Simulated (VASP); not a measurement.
# CsPPb (P1) in VASP: single point with PBEsol

Aim: the single point of CsPPb with PBEsol.

All numbers are computed with VASP 6.6.1; they aren't measurements. Logs are shortened: lines on timing, memory, paths and dates and some standing lists are left out, and cuts for length are marked.

## 1. The cell of the first run

The typed cell holds 12 atoms: a = 8.326 Å, b = 4.377 Å, c = 13.168 Å, α = 89.87°, β = 90.45°, γ = 90.02°.

## 2. Single point, PBEsol

File INCAR:

```
ALGO     = Normal         # electronic algorithm
EDIFF    = 1E-6           # SCF threshold, eV
ENCUT    = 520            # plane-wave cutoff, eV
GGA      = PS             # functional
ISIF     = 2              # what is computed and relaxed
ISMEAR   = -1             # smearing method
LASPH    = T              # aspherical terms in the spheres
LCHARG   = F              # write CHGCAR
LREAL    = F              # projectors in reciprocal space
LUSENCCL = F            
LWAVE    = F              # write WAVECAR
NBANDS   = 68             # bands
NELM     = 60             # most SCF steps
PREC     = Accurate       # precision mode
SIGMA    = 0.05           # smearing width, eV
```

File KPOINTS:

```
k-points
0
Gamma
  2 4 2
```

File POSCAR:

```
CsPPb
1.0
    8.3259100809     -0.0007760051     -0.0332814455
   -0.0007912985      4.3768268243      0.0048588563
   -0.0507858051      0.0152806844     13.1679284131
Cs P Pb
4 4 4
Direct
    0.2492606215      0.0054796448      0.6852685647
    0.0064940968      0.5017083698      0.3129124536
    0.7492738531      0.0032577342      0.6852619828
    0.5065437936      0.5009221639      0.3129573574
    0.0012893695      0.0026786650      0.8849325632
    0.2537127212      0.5029742405      0.1132888479
    0.5012924629      0.0026441771      0.8849413011
    0.7537160171      0.5030882159      0.1132747497
    0.2398457360      0.5030057768      0.9118355385
   -0.0088117462      0.0036593452      0.0863488520
    0.7398627402      0.5027775822      0.9118335062
    0.4910964545      0.0035296914      0.0863582339
```

Potentials or basis: VASP PAW PBE potentials, release 64 (Cs_sv, P, Pb_d).

Command:

```console
cat potpaw_PBE.64/Cs_sv/POTCAR potpaw_PBE.64/P/POTCAR potpaw_PBE.64/Pb_d/POTCAR > POTCAR
mpirun -np 1 vasp_std > vasp.out
```

OUTCAR:

```text
EDIFF = 1E-6
   ENCUT = 520
   GGA = PS
   ISIF = 2
   ISMEAR = -1
   LASPH = T
   LREAL = F
   NELM = 60
   PREC = Accurate

 ion  position               nearest neighbor table
   1  0.249  0.005  0.685-
   2  0.006  0.502  0.313-
   3  0.749  0.003  0.685-
   4  0.507  0.501  0.313-
   5  0.001  0.003  0.885-  10 2.65   9 2.97   9 2.98  11 3.11  11 3.11
   6  0.254  0.503  0.113-   9 2.65  12 2.97  12 2.97  10 3.11  10 3.11
   7  0.501  0.003  0.885-  12 2.65  11 2.97  11 2.98   9 3.11   9 3.11
   8  0.754  0.503  0.113-  11 2.65  10 2.97  10 2.97  12 3.11  12 3.11
   9  0.240  0.503  0.912-   6 2.65   5 2.97   5 2.98   7 3.11   7 3.11  12 3.79  10 3.79  12 3.79
                            10 3.80
  10  0.991  0.004  0.086-   5 2.65   8 2.97   8 2.97   6 3.11   6 3.11  11 3.79   9 3.79  11 3.80
                             9 3.80
  11  0.740  0.503  0.912-   8 2.65   7 2.97   7 2.98   5 3.11   5 3.11  10 3.79  12 3.79  10 3.80
                            12 3.80
  12  0.491  0.004  0.086-   7 2.65   6 2.97   6 2.97   8 3.11   8 3.11   9 3.79  11 3.79   9 3.79
                            11 3.80

  LATTYP: Found a triclinic cell.
 ALAT       =    13.1680352137
 B/A-ratio  =     0.6322869358
 C/A-ratio  =     0.3323828895
 COS(alpha) =     0.0002784315
 COS(beta)  =     0.0022712567
 COS(gamma) =     0.0078540961

  Lattice vectors:

 A1 = (   0.0507858051,  -0.0152806844, -13.1679284131)
 A2 = (   8.3259100809,  -0.0007760051,  -0.0332814455)
 A3 = (   0.0007912985,  -4.3768268243,  -0.0048588563)

Analysis of symmetry for initial positions (statically):
=====================================================================
 Subroutine PRICEL returns:
 Original cell was already a primitive cell.

 Routine SETGRP: Setting up the symmetry group for a
 triclinic supercell.

 Subroutine GETGRP returns: Found  1 space group operations
 (whereof  1 operations were pure point group operations)
 out of a pool of  2 trial point group operations.

The static configuration has the point symmetry C_1 .

Analysis of symmetry for dynamics (positions and initial velocities):
=====================================================================
 Subroutine PRICEL returns:
 Original cell was already a primitive cell.

 Routine SETGRP: Setting up the symmetry group for a
 triclinic supercell.

 Subroutine GETGRP returns: Found  1 space group operations
 (whereof  1 operations were pure point group operations)
 out of a pool of  2 trial point group operations.

The dynamic configuration has the point symmetry C_1 .

 Subroutine INISYM returns: Found  1 space group operations
 (whereof  1 operations are pure point group operations),
 and found     1 'primitive' translations

----------------------------------------------------------------------------------------

                                     Primitive cell

  volume of cell :     479.8453

  direct lattice vectors                    reciprocal lattice vectors
     8.325910081 -0.000776005 -0.033281445     0.120108844  0.000021201  0.000463209
    -0.000791299  4.376826824  0.004858856     0.000020235  0.228476324 -0.000265057
    -0.050785805  0.015280684 13.167928413     0.000303563 -0.000084252  0.075943358

  length of vectors
     8.325976635  4.376829593 13.168035214     0.120109739  0.228476479  0.075944012

  position of ions in fractional coordinates (direct lattice)
     0.249260621  0.005479645  0.685268565
     0.006494097  0.501708370  0.312912454
     0.749273853  0.003257734  0.685261983
     0.506543794  0.500922164  0.312957357
     0.001289370  0.002678665  0.884932563
     0.253712721  0.502974241  0.113288848
     0.501292463  0.002644177  0.884941301
     0.753716017  0.503088216  0.113274750
     0.239845736  0.503005777  0.911835539
     0.991188254  0.003659345  0.086348852
     0.739862740  0.502777582  0.911833506
     0.491096455  0.003529691  0.086358234

  ion indices of the primitive-cell ions
   primitive index   ion index
                 1           1
                 2           2
                 3           3
                 4           4
                 5           5
                 6           6
                 7           7
                 8           8
                 9           9
                10          10
                11          11
                12          12

----------------------------------------------------------------------------------------

 KPOINTS: k-points

Automatic generation of k-mesh.
 Grid dimensions read from file:
 generate k-points for:    2    4    2

 Generating k-lattice:

  Cartesian coordinates                     Fractional coordinates (reciprocal lattice)
     0.060054422  0.000010600  0.000231604     0.500000000 -0.000000000 -0.000000000
     0.000005059  0.057119081 -0.000066264     0.000000000  0.250000000  0.000000000
     0.000151782 -0.000042126  0.037971679     0.000000000  0.000000000  0.500000000

  Length of vectors
     0.060054869  0.057119120  0.037972006

  Shift w.r.t. Gamma in fractional coordinates (k-lattice)
     0.000000000  0.000000000  0.000000000

 Subroutine IBZKPT returns following result:
 ===========================================

 Found     12 irreducible k-points:

 Following reciprocal coordinates:
            Coordinates               Weight
  0.000000  0.000000  0.000000      1.000000
  0.500000  0.000000  0.000000      1.000000
  0.000000  0.250000  0.000000      2.000000
  0.500000  0.250000  0.000000      2.000000
  0.000000  0.500000  0.000000      1.000000
  0.500000  0.500000  0.000000      1.000000
  0.000000  0.000000  0.500000      1.000000
  0.500000  0.000000  0.500000      1.000000
  0.000000  0.250000  0.500000      2.000000
  0.500000  0.250000  0.500000      2.000000
  0.000000  0.500000  0.500000      1.000000
  0.500000  0.500000  0.500000      1.000000
   k-points           NKPTS =     12   k-points in BZ     NKDIM =     12   number of bands    NBANDS=     68
   number of dos      NEDOS =    301   number of ions     NIONS =     12
   total plane-waves  NPLWV = 225792
   dimension x,y,z NGX =    64 NGY =   36 NGZ =   98
   dimension x,y,z NGXF=   128 NGYF=   72 NGZF=  196
   ions per type =               4   4   4
   NGX,Y,Z   is equivalent  to a cutoff of  12.78, 13.67, 12.37 a.u.
   NGXF,Y,Z  is equivalent  to a cutoff of  25.56, 27.35, 24.74 a.u.
 SYSTEM =  unknown system
   PREC   = accura    normal or accurate (medium, high low for compatibility)
   ISTART =      0    job   : 0-new  1-cont  2-samecut
   ICHARG =      2    charge: 1-file 2-atom 10-const
   ISPIN  =      1    spin polarized calculation?
   LNONCOLLINEAR =      F non collinear calculations
   LSORBIT =      F    spin-orbit coupling
   LASPH  =      T    aspherical Exc in radial PAW
   ENCUT  =  520.0 eV  38.22 Ry    6.18 a.u.  15.48  8.14 24.48*2*pi/ulx,y,z
   NELM   =     60;   NELMIN=  2; NELMDL= -5     # of ELM steps
   EDIFF  = 0.1E-05   stopping-criterion for ELM
   LREAL  =      F    real-space projection
   EDIFFG = 0.1E-04   stopping-criterion for IOM
   NSW    =      0    number of steps for IOM
   IBRION =     -1    ionic relax: 0-MD 1-quasi-New 2-CG
   NFREE  =      0    steps in history (QN), initial steepest desc. (CG)
   ISIF   =      2    stress and relaxation
   ISYM   =      2    0-nonsym 1-usesym 2-fastsym
   POTIM  = 0.5000    time-step for ionic-motion
   TEBEG  =    0.0;   TEEND  =   0.0 temperature during run
   PSTRESS=    0.0 pullay stress
   NELECT =     112.0000    total number of electrons
   NUPDOWN=      -1.0000    fix difference up-down
   EMIN   =  10.00;   EMAX   =-10.00  energy-range for DOS
   EFERMI =   0.00;   METHOD = LEGACY
   ISMEAR =    -1;   SIGMA  =   0.05  broadening in eV -4-tet -1-fermi 0-gaus
   EFERMI_NEDOS =   21; number of points for ismear=-14 and -15
   IALGO  =     38    algorithm
   IMIX   =      4    mixing-type and parameters
     AMIX     =   0.40;   BMIX     =  1.00
     AMIX_MAG =   1.60;   BMIX_MAG =  1.00
  volume/ion in A,a.u.               =      39.99       269.85
  Fermi-wavevector in a.u.,A,eV,Ry     =   1.007969  1.904785 13.823534  1.016001
  Thomas-Fermi vector in A             =   2.140807
   LORBIT       =      0    0 simple, 1 ext, 2 COOP (PROOUT), +10 PAW based schemes
   GGA     = PS    functional components
   LHFCALC =     F    Hartree Fock is set to
   AEXX    =    0.0000 exact exchange contribution
   IVDW    =     0    specifies the selected vdW correction
   LEPSILON=     F    determine dielectric tensor
   LRPA    =     F    only Hartree local field effects (RPA)
 non-spin polarized calculation
  energy-cutoff  :      520.00
  volume of cell :      479.85
 maximum number of plane-waves:     12960
 NGX is ok and might be reduce to    64
   NGX = 31   NGY = 17   NGZ = 49

 number of electron     112.0000000 magnetization

 Free energy of the ion-electron system (eV)
  ---------------------------------------------------
  ext. energy  EPLUGINS =         0.00000000
  ---------------------------------------------------
  free energy    TOTEN  =       -43.53723386 eV

  energy without entropy =      -43.50216147  energy(sigma->0) =      -43.51969767

 E-fermi :   3.5163     XC(G=0):  -8.1287

 val. band max:        3.4381495088   @ k =   0.0000   0.2500   0.5000
 cond. band min:       3.5421872129   @ k =   0.0000   0.0000   0.0000
 fundamental gap:      0.1040377041
 Fermi energy:         3.5162979584

 k-point     1 :       0.0000    0.0000    0.0000
  band No.  band energies     occupation
      1     -19.6837      2.00000
      2     -19.6815      2.00000
      3     -19.6165      2.00000
      4     -19.6162      2.00000
      5     -13.2986      2.00000
      6     -13.2110      2.00000
[... 60 lines left out ...]
     67       5.5692      0.00000
     68       5.6314      0.00000
[... 779 lines left out ...]
     67       6.1782      0.00000
     68       6.1847      0.00000

------------------------ aborting loop because EDIFF is reached ----------------------------------------

  FORCE on cell =-STRESS in cart. coord.  units (eV):
  Direction    XX          YY          ZZ          XY          YZ          ZX
  --------------------------------------------------------------------------------------
  -------------------------------------------------------------------------------------
  Total        0.0956320      0.0369705      0.0761067      0.0003860     -0.0577033      0.0459879
  in kB        0.3193100      0.1234426      0.2541160      0.0012888     -0.1926682      0.1535512
  external PRESSURE =       0.2322895 kB  Pullay stress =       0.0000000 kB

 VOLUME and BASIS-vectors are now :
 -----------------------------------------------------------------------------
  energy-cutoff  :      520.00
  volume of cell :      479.85
      direct lattice vectors                 reciprocal lattice vectors
     8.325910081 -0.000776005 -0.033281445     0.120108844  0.000021201  0.000463209
    -0.000791299  4.376826824  0.004858856     0.000020235  0.228476324 -0.000265057
    -0.050785805  0.015280684 13.167928413     0.000303563 -0.000084252  0.075943358

 POSITION                                       TOTAL-FORCE (eV/Angst)
 -----------------------------------------------------------------------------------
      2.04052      0.03426      9.01530        -0.001770     -0.001130     -0.025410
      0.03778      2.20067      4.12263        -0.000686      0.000688      0.025624
      6.20358      0.02415      8.99856        -0.002233      0.001429     -0.025080
      4.20115      2.19684      4.10658        -0.001047      0.001577      0.024445
     -0.03421      0.02525     11.65270         0.000744      0.005937      0.018091
      2.10624      2.20297      1.48578         0.000527     -0.006284     -0.020142
      4.12877      0.02471     11.63617         0.000430      0.005834      0.017703
      6.26922      2.20308      1.46895         0.000551     -0.007548     -0.019536
      1.95023      2.21532     12.00145        -0.004008      0.005958      0.015396
      8.24816      0.01657      1.10407         0.004535     -0.005238     -0.013267
      6.11332      2.21393     11.98478        -0.005046      0.004442      0.015669
      4.08444      0.01639      1.12083         0.008002     -0.005666     -0.013493
 -----------------------------------------------------------------------------------
    total drift:                               -0.001760     -0.000119      0.000581

  FREE ENERGIE OF THE ION-ELECTRON SYSTEM (eV)
  ---------------------------------------------------
  free  energy   TOTEN  =       -43.5372338641 eV

  energy  without entropy=      -43.5021614665  energy(sigma->0) =      -43.51969767
```

It took 2 min on 1 × NVIDIA H100 80GB with 1 thread of AMD EPYC 7R13 (Zen 3), shared host; peak memory 1.6 GiB.

What came out:

* Free energy: -43.5372 eV
* Pressure: 0.0 GPa
* Largest force: 0.026 eV/Å
* Band gap on the k mesh: zero (bands 56 and 57 overlap by 0.63 eV)

Forces on the atoms (eV/Å):
```
Cs  -0.002 -0.001 -0.025
Cs  -0.001  0.001  0.026
Cs  -0.002  0.001 -0.025
Cs  -0.001  0.002  0.024
P    0.001  0.006  0.018
P    0.001 -0.006 -0.020
P    0.000  0.006  0.018
P    0.001 -0.008 -0.020
Pb  -0.004  0.006  0.015
Pb   0.005 -0.005 -0.013
Pb  -0.005  0.004  0.016
Pb   0.008 -0.006 -0.013
```

Levels at points of the mesh, in eV from the Fermi level:
```csv
k point,band 53,band 54,band 55,band 56,band 57,band 58,band 59,band 60
"(0.00, 0.00, 0.00)",-0.86,-0.86,-0.50,-0.24,-0.23,0.03,0.72,0.73
"(0.50, 0.00, 0.00)",-0.98,-0.98,-0.41,-0.41,-0.13,-0.13,0.53,0.53
"(0.00, 0.50, 0.00)",-0.65,-0.65,0.21,0.22,0.64,0.64,0.73,0.73
"(0.50, 0.50, 0.00)",-1.25,-1.25,-1.25,-1.25,1.03,1.03,1.04,1.04
"(0.00, 0.00, 0.50)",-0.86,-0.86,-0.54,-0.23,-0.22,0.53,1.08,1.09
"(0.50, 0.00, 0.50)",-0.98,-0.98,-0.43,-0.43,-0.40,-0.40,1.21,1.21
"(0.00, 0.50, 0.50)",-0.65,-0.65,0.22,0.23,0.79,0.80,0.91,0.91
"(0.50, 0.50, 0.50)",-1.28,-1.28,-1.28,-1.28,1.14,1.14,1.15,1.15
```

Caveat: the k points lie up to 0.38 Å⁻¹ apart, too coarse for converged energies and pressures of a metal; the PAW data sets were made with another functional, which shifts forces and pressure a little; spin-orbit coupling is left out, which moves the levels of the heavy elements.

The gap in the log of VASP goes by the Fermi energy; the results here count the filled bands.